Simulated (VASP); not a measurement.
## CuCl: relaxation of cell and atoms with PBE

The system is CuCl.

```
CELL_PARAMETERS angstrom
0.00000 2.70285 2.70285
2.70285 0.00000 2.70285
2.70285 2.70285 0.00000
ATOMIC_POSITIONS crystal
Cu 0.00000 0.00000 0.00000
Cl 0.25000 0.25000 0.25000
```

```yaml
Program: VASP 6.6.1
Task: relaxation of cell and atoms
Functional: PBE
Potentials_or_basis: VASP PAW PBE potentials, release 64 (Cu, Cl)
Cutoff: 600 eV
k_mesh: 12 × 12 × 12
Occupations: gaussian, width 0.02 eV
Spin: no spin polarisation
Dipole_correction: no
Further_INCAR_settings: ALGO = Normal; EDIFF = 1e-07; IBRION = 2; EDIFFG = -0.005; NSW = 100; ISIF = 3
```

```json
{
 "Relaxed volume": "20.01 Å³/atom",
 "Relaxed cell": "a = 3.840 Å, b = 3.840 Å, c = 3.840 Å, α = 60.00°, β = 60.00°, γ = 60.00°",
 "Space group after relaxing (to 0.1 Å)": "F-43m (No. 216)",
 "Energy gained by relaxing": "0.5 meV/atom",
 "Ionic steps": "3",
 "Pressure after relaxing": "0.0 GPa",
 "Band gap on the k mesh": "0.53 eV"
}
```

Step by step:
```tsv
step	energy change (eV)	largest force (eV/Å)	pressure (GPa)	volume (Å³)
1	0.0000	0.0000	0.66	39.49
2	-0.0010	0.0000	0.07	39.96
3	-0.0010	0.0000	-0.02	40.02
```

Final structure:
```yaml
crystal:
  lattice:
    - [0.00000, 2.71496, 2.71496]
    - [2.71496, 0.00000, 2.71496]
    - [2.71496, 2.71496, 0.00000]
  atoms:
    - { symbol: Cu, position: [0.00000, 0.00000, 0.00000] }
    - { symbol: Cl, position: [0.25000, 0.25000, 0.25000] }
```

Levels at points of the mesh, in eV from the valence-band top:
| k point | band 6 | band 7 | band 8 | band 9 | band 10 | band 11 | band 12 | band 13 |
| --- | --- | --- | --- | --- | --- | --- | --- | --- |
| (0.00, 0.00, 0.00) | -1.45 | 0.00 | 0.00 | 0.00 | 0.53 | 6.75 | 6.75 | 6.75 |
| (0.50, 0.00, 0.00) | -1.38 | -1.33 | -0.55 | -0.55 | 2.89 | 6.76 | 7.18 | 7.18 |
| (0.50, 0.50, 0.00) | -1.34 | -1.26 | -1.07 | -1.07 | 3.46 | 4.46 | 8.71 | 10.93 |

It took 85 s on 1 thread of Intel(R) Xeon(R) Platinum 8259CL CPU @ 2.50GHz (Skylake/Cascade Lake), on a shared host, peak memory 0.21 GiB.

Caveat: semilocal functionals underestimate gaps, and a narrow one can read as zero. A k mesh can miss the band edges.
